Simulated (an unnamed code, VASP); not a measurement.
**One calculation of ZnSe3, two programs**

File INCAR:

```
SYSTEM = ZnSe3
ALGO     = Normal         ! electronic algorithm
EDIFF    = 1E-7           ! SCF threshold, eV
EDIFFG   = -0.04          ! ionic threshold
ENCUT    = 500            ! plane-wave cutoff, eV
GGA      = PE             ! functional
GGA_COMPAT= .FALSE.      
IBRION   = 2              ! ionic algorithm
ISIF     = 3              ! what is computed and relaxed
ISMEAR   = 0              ! smearing method
LASPH    = .TRUE.         ! aspherical terms in the spheres
LCHARG   = .FALSE.        ! write CHGCAR
LREAL    = .FALSE.        ! projectors in reciprocal space
LWAVE    = .FALSE.        ! write WAVECAR
NELM     = 120            ! most SCF steps
NELMIN   = 4            
NSW      = 90             ! ionic steps
PREC     = Accurate       ! precision mode
SIGMA    = 0.1            ! smearing width, eV
```

KPOINTS

```
k-points
0
G
  4 4 4
  0 0 0
```

POSCAR

```
ZnSe3
1.0
    2.3870164300     -3.6888615700      0.0000000000
    2.3870164300      3.6888615700      0.0000000000
    0.0000000000      0.0000000000      6.0447182300
Zn Se
1 3
Direct
    0.5000000000      0.5000000000      0.5000000000
    0.2482707900      0.7517292100      0.5000000000
    0.7517292100      0.2482707900      0.5000000000
    0.0000000000      0.0000000000      0.5000000000
```

Input for the unnamed code:

```yaml
crystal:
  lattice:
    - [2.38701643, -3.68886157, 0.0]
    - [2.38701643, 3.68886157, 0.0]
    - [0.0, 0.0, 6.04471823]
  atoms:
    - { symbol: Zn, position: [0.5, 0.5, 0.5] }
    - { symbol: Se, position: [0.24827079, 0.75172921, 0.5] }
    - { symbol: Se, position: [0.75172921, 0.24827079, 0.5] }
    - { symbol: Se, position: [0.0, 0.0, 0.5] }
basis:
  ecutwfc: 420
kpoints:
  mp_grid: { grid: [4, 4, 4] }
hamiltonian:
  xc: pbe
scf:
  occupations: { method: gaussian, width: 0.1 }
  lower_state_search: "off"
output:
  forces: true
  stress: true
  eigenvalues: true
relax:
  adjacent_minimum: "off"
  f_tol: 0.04
  max_steps: 70
  cell: { stress_tol: 0.4 }
```

Alike in both runs: task relaxation of cell and atoms; functional PBE; k mesh 4 × 4 × 4; occupations gaussian, width 0.1 eV; no spin polarisation.

```csv
,VASP,unnamed code
version,VASP 6.6.1,unnamed code
potentials or method,"VASP PAW PBE potentials, release 64 (Zn, Se), cutoff 500 eV","scalar-relativistic, plane waves, PAW"
valence electrons in the cell,30,60
```

```csv
,VASP,unnamed code,unnamed code less VASP
"gap on the k mesh at the Fermi level, each at its own relaxed structure (eV)",none,none,-
relaxed volume (Å³/atom),34.37,24.46,-9.912
relaxed cell length with the largest relative difference (Å),5.155,3.603,-1.5513
```

A gap of «none» marks a metal or a gap that the smearing closes. One of these differences is far larger than is usual between the two programs; its cause wasn't traced. VASP's potentials hold 30 valence electrons a cell and the unnamed code's 60, so a difference there can come from the potentials and not from the codes.

The k mesh is coarse, so the values compare programs but aren't converged. Noted on VASP's run: the volume moved by over 15 %.

Time and hardware:

|  | unnamed code | VASP |
| --- | --- | --- |
| wall time | 100 s | not given |
| run on | 1 thread | 1 core |
| processor | Intel Xeon Platinum 8488C (Sapphire Rapids) | Intel Xeon 6975P-C (Granite Rapids) |
| launch command | `dft run input.yaml --threads 1 --pin off --max-ram 2560MiB --backend cpu --events-out ev --progress --plain --runs-dir out` | `mpirun -np 1 vasp_std > vasp.out` |

Each run was timed once on a shared host, so it is rough. The unnamed code's time covers its whole relaxation, of 23 steps. The unnamed code was a development build. These times show the scale of the cost.
